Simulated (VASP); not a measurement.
# BaIn9CoIr (a cell with a defect) in VASP: single point with PBE+U

Aim: the single point of BaIn9CoIr (a cell with a defect) with PBE+U.

All numbers are computed with VASP 6.6.1; they aren't measurements. Logs are shortened: lines on timing, memory, paths and dates and some standing lists are left out, and cuts for length are marked.

## Step 1: The cell of the first run

The cell holds a defect, 12 atoms: a = 9.220 Å, b = 9.232 Å, c = 4.428 Å, α = 87.22°, β = 91.34°, γ = 57.87°.

## Step 2: Single point, PBE+U

File INCAR:

```
  PREC = Accurate
  ENCUT = 520
  EDIFF = 1E-6
  ISMEAR = 1
  SIGMA = 0.0605
  LREAL = False
  LASPH = True
  NELM = 200
  ALGO = Normal
  ISIF = 2
  LWAVE = False
  LCHARG = False
  LMAXMIX = 4
  LDAU = True
  LDAUTYPE = 2
  LDAUL = -1 2 -1 -1
  LDAUU = 0 3.66 0 0
  LDAUJ = 0 0 0 0
  LDAUPRINT = 1
  GGA = PE
  NBANDS = 84
  GGA_COMPAT = False
  KPAR = 4
```

File KPOINTS:

```
Automatic mesh
0
Gamma
  3 3 4
  0.5 0 0
```

File POSCAR:

```
BaIn9CoIr
1.0
    4.4551540000      8.0708420000     -0.1109270000
   -4.4655970000      8.0768710000      0.2260270000
   -0.1624720000      0.0320430000      4.4250370000
Ir Co Ba In
1 1 1 9
Direct
    0.6696080000      0.6596200000      0.0553170000
    0.3713180000      0.3298510000      0.9985180000
    0.9439050000      0.0454380000      0.0170960000
    0.3836660000      0.8028520000      0.5070870000
    0.2246200000      0.1734370000      0.4779100000
    0.8065250000      0.3878490000      0.4799190000
    0.5974300000      0.1890620000      0.4674690000
    0.7755630000      0.7812510000      0.4837040000
    0.2023820000      0.6004590000      0.4720850000
    0.9662780000      0.4969160000      0.0406990000
    0.4978660000      0.5004170000      0.0231350000
    0.4738920000      0.0086000000      0.0472280000
```

Potentials or basis: VASP PAW PBE potentials, release 64 (Ir, Co, Ba_sv, In_d).

On the command line:

```console
cat potpaw_PBE.64/Ir/POTCAR potpaw_PBE.64/Co/POTCAR potpaw_PBE.64/Ba_sv/POTCAR potpaw_PBE.64/In_d/POTCAR > POTCAR
mpirun -np 4 vasp_std > vasp.out
```

OUTCAR:

```text
PREC = Accurate
   ENCUT = 520
   EDIFF = 1E-6
   ISMEAR = 1
   LREAL = False
   LASPH = True
   NELM = 200
   ISIF = 2
   GGA = PE

 ion  position               nearest neighbor table
   1  0.670  0.660  0.055-  10 2.32   8 2.66  11 2.68  12 2.73   6 2.74   4 3.08   8 3.10   4 3.21
                             6 3.43
   2  0.371  0.330  0.999-  11 2.41  12 2.58   7 2.65   7 3.03   9 3.04   9 3.10  10 3.21   5 3.21
                             5 3.39
   3  0.944  0.045  0.017-   7 3.46   6 3.48   6 3.51   7 3.56   9 3.90   5 3.94   4 3.95  11 4.02
                             8 4.04   5 4.13   4 4.22   8 4.28  10 4.29   9 4.38
   4  0.384  0.803  0.507-   5 2.91   1 3.08   9 3.11  12 3.14  11 3.20   1 3.21  11 3.33  12 3.47
                             8 3.52   6 3.75   3 3.95   3 4.22
   5  0.225  0.173  0.478-  12 2.83   4 2.91  12 3.10  10 3.16   2 3.21   6 3.27   2 3.39   7 3.52
                            10 3.77   9 3.84   3 3.94   3 4.13
   6  0.807  0.388  0.480-   1 2.74  10 2.91  11 3.11   5 3.27   7 3.29  10 3.32   1 3.43   3 3.48
                             8 3.49   3 3.51  11 3.52   4 3.75
   7  0.597  0.189  0.467-   2 2.65   2 3.03  11 3.09  12 3.12   8 3.20   6 3.29   3 3.46   5 3.52
                            12 3.52   3 3.56   9 3.60  11 3.63
   8  0.776  0.781  0.484-   1 2.66  12 3.00  10 3.10   1 3.10   7 3.20  10 3.21   9 3.36   6 3.49
                             4 3.52  12 3.60   3 4.04   3 4.28
   9  0.202  0.600  0.472-   2 3.04   2 3.10   4 3.11  11 3.16  11 3.32   8 3.36  10 3.39   7 3.60
                            10 3.77   5 3.84   3 3.90   3 4.38
  10  0.966  0.497  0.041-   1 2.32   6 2.91   8 3.10   5 3.16   2 3.21   8 3.21   6 3.32   9 3.39
                             9 3.77   5 3.77   3 4.29
  11  0.498  0.500  0.023-   2 2.41   1 2.68   7 3.09   6 3.11   9 3.16   4 3.20   9 3.32   4 3.33
                             6 3.52   7 3.63   3 4.02
  12  0.474  0.009  0.047-   2 2.58   1 2.73   5 2.83   8 3.00   5 3.10   7 3.12   4 3.14   4 3.47
                             7 3.52   8 3.60

  LATTYP: Found a triclinic cell.
 ALAT       =     4.4281346362
 B/A-ratio  =     2.9434872929
 C/A-ratio  =     2.2885199241
 COS(alpha) =     0.0038849888
 COS(beta)  =     0.4156578418
 COS(gamma) =     0.7304147344

  Lattice vectors:

 A1 = (   0.1624720000,  -0.0320430000,  -4.4250370000)
 A2 = (   9.2456950000,  -0.0701150000,  -9.1870280000)
 A3 = (  -4.2926820000,  -8.1028850000,  -4.3141100000)

Analysis of symmetry for initial positions (statically):
=====================================================================
 Subroutine PRICEL returns:
 Original cell was already a primitive cell.

 Routine SETGRP: Setting up the symmetry group for a
 triclinic supercell.

 Subroutine GETGRP returns: Found  1 space group operations
 (whereof  1 operations were pure point group operations)
 out of a pool of  2 trial point group operations.

The static configuration has the point symmetry C_1 .

Analysis of symmetry for dynamics (positions and initial velocities):
=====================================================================
 Subroutine PRICEL returns:
 Original cell was already a primitive cell.

 Routine SETGRP: Setting up the symmetry group for a
 triclinic supercell.

 Subroutine GETGRP returns: Found  1 space group operations
 (whereof  1 operations were pure point group operations)
 out of a pool of  2 trial point group operations.

The dynamic configuration has the point symmetry C_1 .

 Subroutine INISYM returns: Found  1 space group operations
 (whereof  1 operations are pure point group operations),
 and found     1 'primitive' translations

----------------------------------------------------------------------------------------

                                     Primitive cell
[... 109 lines left out ...]
   IBRION =     -1    ionic relax: 0-MD 1-quasi-New 2-CG
   NFREE  =      0    steps in history (QN), initial steepest desc. (CG)
   ISIF   =      2    stress and relaxation
   ISYM   =      2    0-nonsym 1-usesym 2-fastsym
   POTIM  = 0.5000    time-step for ionic-motion
   TEBEG  =    0.0;   TEEND  =   0.0 temperature during run
   PSTRESS=    0.0 pullay stress
   NELECT =     145.0000    total number of electrons
   NUPDOWN=      -1.0000    fix difference up-down
   EMIN   =  10.00;   EMAX   =-10.00  energy-range for DOS
   EFERMI =   0.00;   METHOD = LEGACY
   ISMEAR =     1;   SIGMA  =   0.06  broadening in eV -4-tet -1-fermi 0-gaus
   EFERMI_NEDOS =   21; number of points for ismear=-14 and -15
   IALGO  =     38    algorithm
   IMIX   =      4    mixing-type and parameters
     AMIX     =   0.40;   BMIX     =  1.00
     AMIX_MAG =   1.60;   BMIX_MAG =  1.00
  volume/ion in A,a.u.               =      26.52       178.97
  Fermi-wavevector in a.u.,A,eV,Ry     =   1.259716  2.380519 21.590887  1.586885
  Thomas-Fermi vector in A             =   2.393262
   LORBIT       =      0    0 simple, 1 ext, 2 COOP (PROOUT), +10 PAW based schemes
 LDA+U is selected, type is set to LDAUTYPE =  2
   angular momentum for each species LDAUL =    -1    2   -1   -1
   U (eV)           for each species LDAUU =   0.0  3.7  0.0  0.0
   J (eV)           for each species LDAUJ =   0.0  0.0  0.0  0.0
   GGA     = PE    functional components
   LHFCALC =     F    Hartree Fock is set to
   AEXX    =    0.0000 exact exchange contribution
   IVDW    =     0    specifies the selected vdW correction
   LEPSILON=     F    determine dielectric tensor
   LRPA    =     F    only Hartree local field effects (RPA)
 non-spin polarized calculation
 Methfessel and Paxton  Order N= 1 SIGMA  =   0.06
  energy-cutoff  :      520.00
  volume of cell :      318.25
 maximum number of plane-waves:      8586
 NGX is ok and might be reduce to    70

atom =   2  type =  2  l = 2

 onsite density matrix

spin component  1

  0.7231  0.0080 -0.0129  0.0272 -0.0317
  0.0080  0.7749 -0.0015 -0.0251  0.0227
 -0.0129 -0.0015  0.8308 -0.0157 -0.0223
  0.0272 -0.0251 -0.0157  0.7073  0.0184
 -0.0317  0.0227 -0.0223  0.0184  0.7667

spin component  2

  0.7231  0.0080 -0.0129  0.0272 -0.0317
  0.0080  0.7749 -0.0015 -0.0251  0.0227
 -0.0129 -0.0015  0.8308 -0.0157 -0.0223
  0.0272 -0.0251 -0.0157  0.7073  0.0184
 -0.0317  0.0227 -0.0223  0.0184  0.7667

 occupancies and eigenvectors

  o =  0.6653  v =  0.5675 -0.2740  0.0267 -0.6829  0.3685  0.0000  0.0000  0.0000  0.0000  0.0000      0.0000  0.0000  0.0000  0.0000  0.0000  0.0000  0.0000  0.0000  0.0000  0.0000
  o =  0.6653  v =  0.0000  0.0000  0.0000  0.0000  0.0000  0.5675 -0.2740  0.0267 -0.6829  0.3685      0.0000  0.0000  0.0000  0.0000  0.0000  0.0000  0.0000  0.0000  0.0000  0.0000
  o =  0.7318  v =  0.0000  0.0000  0.0000  0.0000  0.0000 -0.6256 -0.1093 -0.2579 -0.6563 -0.3155      0.0000  0.0000  0.0000  0.0000  0.0000  0.0000  0.0000  0.0000  0.0000  0.0000
  o =  0.7318  v = -0.6256 -0.1093 -0.2579 -0.6563 -0.3155  0.0000  0.0000  0.0000  0.0000  0.0000      0.0000  0.0000  0.0000  0.0000  0.0000  0.0000  0.0000  0.0000  0.0000  0.0000
  o =  0.7676  v =  0.4542  0.6225 -0.1488 -0.1954 -0.5881  0.0000  0.0000  0.0000  0.0000  0.0000      0.0000  0.0000  0.0000  0.0000  0.0000  0.0000  0.0000  0.0000  0.0000  0.0000
  o =  0.7676  v =  0.0000  0.0000  0.0000  0.0000  0.0000  0.4542  0.6225 -0.1488 -0.1954 -0.5881      0.0000  0.0000  0.0000  0.0000  0.0000  0.0000  0.0000  0.0000  0.0000  0.0000
  o =  0.7964  v =  0.2776 -0.7207 -0.2012  0.2066 -0.5660  0.0000  0.0000  0.0000  0.0000  0.0000      0.0000  0.0000  0.0000  0.0000  0.0000  0.0000  0.0000  0.0000  0.0000  0.0000
  o =  0.7964  v =  0.0000  0.0000  0.0000  0.0000  0.0000  0.2776 -0.7207 -0.2012  0.2066 -0.5660      0.0000  0.0000  0.0000  0.0000  0.0000  0.0000  0.0000  0.0000  0.0000  0.0000
  o =  0.8418  v =  0.0000  0.0000  0.0000  0.0000  0.0000  0.0569  0.0785 -0.9328  0.1486  0.3137      0.0000  0.0000  0.0000  0.0000  0.0000  0.0000  0.0000  0.0000  0.0000  0.0000
  o =  0.8418  v =  0.0569  0.0785 -0.9328  0.1486  0.3137  0.0000  0.0000  0.0000  0.0000  0.0000      0.0000  0.0000  0.0000  0.0000  0.0000  0.0000  0.0000  0.0000  0.0000  0.0000

 number of electron     144.9999997 magnetization

 Free energy of the ion-electron system (eV)
  ---------------------------------------------------
  ext. energy  EPLUGINS =         0.00000000
  ---------------------------------------------------
  free energy    TOTEN  =       -37.25505243 eV

  energy without entropy =      -37.25433914  energy(sigma->0) =      -37.25481467

 E-fermi :   6.5959     XC(G=0): -10.0039

 val. band max:        6.5125845411   @ k =  -0.1667  -0.3333   0.2500
 cond. band min:       6.5969148124   @ k =   0.1667  -0.0000   0.0000
 fundamental gap:      0.0843302713
 Fermi energy:         6.5959282006

 k-point     1 :       0.1667   -0.0000    0.0000
  band No.  band energies     occupation
      1     -22.2197      2.00000
      2      -8.4793      2.00000
      3      -8.3964      2.00000
      4      -8.3868      2.00000
      5      -8.3141      2.00000
      6      -8.2949      2.00000
[... 1642 lines left out ...]
     83       9.4526      0.00000
     84       9.5968      0.00000

------------------------ aborting loop because EDIFF is reached ----------------------------------------

  FORCE on cell =-STRESS in cart. coord.  units (eV):
  Direction    XX          YY          ZZ          XY          YZ          ZX
  --------------------------------------------------------------------------------------
  -------------------------------------------------------------------------------------
  Total        5.6200454      0.3542488     -0.0640115      3.0873170     -0.7132591      1.1945046
  in kB       28.2928214      1.7833837     -0.3222511     15.5423851     -3.5907381      6.0134578
  external PRESSURE =       9.9179847 kB  Pullay stress =       0.0000000 kB

 VOLUME and BASIS-vectors are now :
 -----------------------------------------------------------------------------
  energy-cutoff  :      520.00
  volume of cell :      318.25
      direct lattice vectors                 reciprocal lattice vectors
     4.455154000  8.070842000 -0.110927000     0.112278834  0.061974701  0.003673712
    -4.465597000  8.076871000  0.226027000    -0.112228932  0.061888260 -0.004568808
    -0.162472000  0.032043000  4.425037000     0.008547165 -0.001607614  0.226312274

 POSITION                                       TOTAL-FORCE (eV/Angst)
 -----------------------------------------------------------------------------------
      0.02862     10.73374      0.31959        -4.455100     -2.459385     -0.996926
      0.01907      5.69301      4.45185        -0.441275     -1.219422     -0.318188
      3.99956      7.98565     -0.01878         0.637598     -0.192791     -0.104947
     -1.95831      9.59729      2.38279         0.871031     -0.026908      0.248955
      0.14857      3.22901      2.12905        -1.210049      0.690597      0.622453
      1.78324      9.65732      2.12186        -0.322863     -0.202589      1.072208
      1.74142      6.36377      2.04503        -0.666568     -0.326387      0.794162
     -0.11209     12.58501      2.23096         0.074243      0.564537      1.286496
     -1.85647      6.49835      2.20226         0.397302     -0.679421      0.305381
      2.07928     11.81351      0.18522         5.135482      3.248131     -1.105713
     -0.02035      8.06074      0.16025        -0.315300      0.366476     -0.534279
      2.06518      3.89568      0.15836         0.295499      0.237161     -1.269602
 -----------------------------------------------------------------------------------
    total drift:                                0.001368     -0.001188     -0.000174

  FREE ENERGIE OF THE ION-ELECTRON SYSTEM (eV)
  ---------------------------------------------------
  free  energy   TOTEN  =       -37.2550524285 eV

  energy  without entropy=      -37.2543391410  energy(sigma->0) =      -37.25481467
```

Wall time 5.7 min (4 MPI ranks of AMD EPYC 7R32 (Zen 2), shared host); peak memory 0.71 GiB.

Results:

```yaml
Free_energy: -37.2551 eV
Pressure: 1.0 GPa
Largest_force: 6.176 eV/Å
Band_gap_on_the_k_mesh: zero (an odd number of electrons rules out a gap without spin polarisation)
```

Forces on the atoms (eV/Å):
```
Ir  -4.455 -2.459 -0.997
Co  -0.441 -1.219 -0.318
Ba   0.638 -0.193 -0.105
In   0.871 -0.027  0.249
In  -1.210  0.691  0.622
In  -0.323 -0.203  1.072
In  -0.667 -0.326  0.794
In   0.074  0.565  1.286
In   0.397 -0.679  0.305
In   5.135  3.248 -1.106
In  -0.315  0.366 -0.534
In   0.295  0.237 -1.270
```

Eigenvalues of the final occupation matrices:
| site | spin | trace | eigenvalues |
| --- | --- | --- | --- |
| site 2 d | 1 | 3.80 | 0.67 0.73 0.77 0.80 0.84 |
| site 2 d | 2 | 3.80 | 0.67 0.73 0.77 0.80 0.84 |

Caveat: spin-orbit coupling is left out, which moves the levels of the heavy elements; the run has no spin polarisation; U without spin polarisation on a metal has little footing; the U is typed as a test and isn't derived for this compound.

The gap in the log of VASP goes by the Fermi energy; the results here count the filled bands.